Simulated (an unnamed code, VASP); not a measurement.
## One calculation of SiO2, two programs

POSCAR

```
SiO2
1.0
    4.9791701692      0.0000000000      0.0000000000
    0.0000000000      4.9791701692      0.0000000000
    0.0000000000      0.0000000000      6.9148790897
Si O
4 8
Direct
    0.3024587797      0.3024587797      0.0000000000
    0.1975412203      0.8024587797      0.2500000000
    0.6975412203      0.6975412203      0.5000000000
    0.8024587797      0.1975412203      0.7500000000
    0.2381684668      0.1092705793      0.1814546301
    0.3907294207      0.7381684668      0.4314546301
    0.7618315332      0.8907294207      0.6814546301
    0.6092705793      0.2618315332      0.9314546301
    0.7381684668      0.3907294207      0.5685453699
    0.8907294207      0.7618315332      0.3185453699
    0.2618315332      0.6092705793      0.0685453699
    0.1092705793      0.2381684668      0.8185453699
```

The input INCAR.step1:

```
PREC     = Accurate       # precision mode
ENCUT    = 520            # plane-wave cutoff, eV
EDIFF    = 1E-5           # SCF threshold, eV
ISMEAR   = 0              # smearing method
SIGMA    = 0.01           # smearing width, eV
LREAL    = F              # projectors in reciprocal space
LASPH    = T              # aspherical terms in the spheres
NELM     = 100            # most SCF steps
ALGO     = Normal         # electronic algorithm
ISIF     = 2              # what is computed and relaxed
LWAVE    = T              # write WAVECAR
NBANDS   = 44             # bands
GGA      = PE             # functional
KPAR     = 4
```

INCAR.step2

```
PREC     = Accurate       # precision mode
ENCUT    = 520            # plane-wave cutoff, eV
EDIFF    = 1E-6           # SCF threshold, eV
ISMEAR   = 0              # smearing method
SIGMA    = 0.01           # smearing width, eV
LREAL    = F              # projectors in reciprocal space
LASPH    = T              # aspherical terms in the spheres
NELM     = 100            # most SCF steps
ALGO     = Normal         # electronic algorithm
ISIF     = 2              # what is computed and relaxed
LWAVE    = F              # write WAVECAR
LCHARG   = T              # write CHGCAR
GGA      = PE             # functional
LHFCALC  = T              # exact exchange
AEXX     = 0.25           # exact-exchange fraction
PRECFOCK = Fast         
LVHAR    = T            
NBANDS   = 44             # bands
ISTART   = 1            
KPAR     = 4
```

KPOINTS

```
Automatic mesh
0
Gamma
  4 4 2
```

Input for the unnamed code:

```yaml
crystal:
  lattice:
    - [4.9791701692, 0.0, 0.0]
    - [0.0, 4.9791701692, 0.0]
    - [0.0, 0.0, 6.9148790897]
  atoms:
    - { symbol: Si, position: [0.3024587797, 0.3024587797, 0.0] }
    - { symbol: Si, position: [0.1975412203, 0.8024587797, 0.25] }
    - { symbol: Si, position: [0.6975412203, 0.6975412203, 0.5] }
    - { symbol: Si, position: [0.8024587797, 0.1975412203, 0.75] }
    - { symbol: O, position: [0.2381684668, 0.1092705793, 0.1814546301] }
    - { symbol: O, position: [0.3907294207, 0.7381684668, 0.4314546301] }
    - { symbol: O, position: [0.7618315332, 0.8907294207, 0.6814546301] }
    - { symbol: O, position: [0.6092705793, 0.2618315332, 0.9314546301] }
    - { symbol: O, position: [0.7381684668, 0.3907294207, 0.5685453699] }
    - { symbol: O, position: [0.8907294207, 0.7618315332, 0.3185453699] }
    - { symbol: O, position: [0.2618315332, 0.6092705793, 0.0685453699] }
    - { symbol: O, position: [0.1092705793, 0.2381684668, 0.8185453699] }
kpoints:
  mp_grid: { grid: [4, 4, 2] }
  band_path:
    path:
      - [0.0, 0.0, 0.0]
      - [0.0, 0.5, 0.0]
      - [0.5, 0.5, 0.0]
      - [0.0, 0.0, 0.5]
      - [0.0, 0.5, 0.5]
      - [0.5, 0.5, 0.5]
    npoints: 1
hamiltonian:
  xc: pbe0
scf:
  occupations: { method: fixed }
  n_extra_bands: 7
output:
  forces: true
  stress: true
  eigenvalues: true
  write_density: true
  write_potential: true
  elf: true
  volumetric_format: npy
```

Alike in both runs: task single point; functional PBE0; k mesh 4 × 4 × 2; no spin polarisation.

|  | VASP | unnamed code |
| --- | --- | --- |
| version | VASP 6.6.1 | unnamed code |
| potentials or method | VASP PAW PBE potentials, release 64 (Si, O) | plane waves, PAW |
| plane-wave cutoff (eV) | 520 | 420 |
| occupations | gaussian, width 0.01 eV | fixed |
| valence electrons in the cell | 64 | 64 |

```tsv
	VASP	unnamed code	unnamed code less VASP
gap on the k mesh at the Fermi level (eV)	8.29	8.28	-0.010
pressure (GPa)	-0.1	-0.1	+0.06
traceless stress, the component that is largest in VASP (GPa)	-0.07	-0.05	+0.022
rms of the force components (eV/Å)	0.042	0.033	-0.0090
```

Atom by atom the forces differ by 0.013 eV/Å (rms over components). The unnamed code's warnings: stress exchange threshold loose, stress scf threshold loose.

The k mesh is coarse, so the values compare programs but aren't converged.

Time and hardware:

- unnamed code: 42 s of wall time on 1 NVIDIA H100 GPU, with 2 threads of an AMD EPYC 7R13 (Zen 3).

Each time is that of a single run on a host shared with other jobs, which can slow it. A time includes anything else that the run computed. The unnamed code was a development build. These times show the scale of the cost.
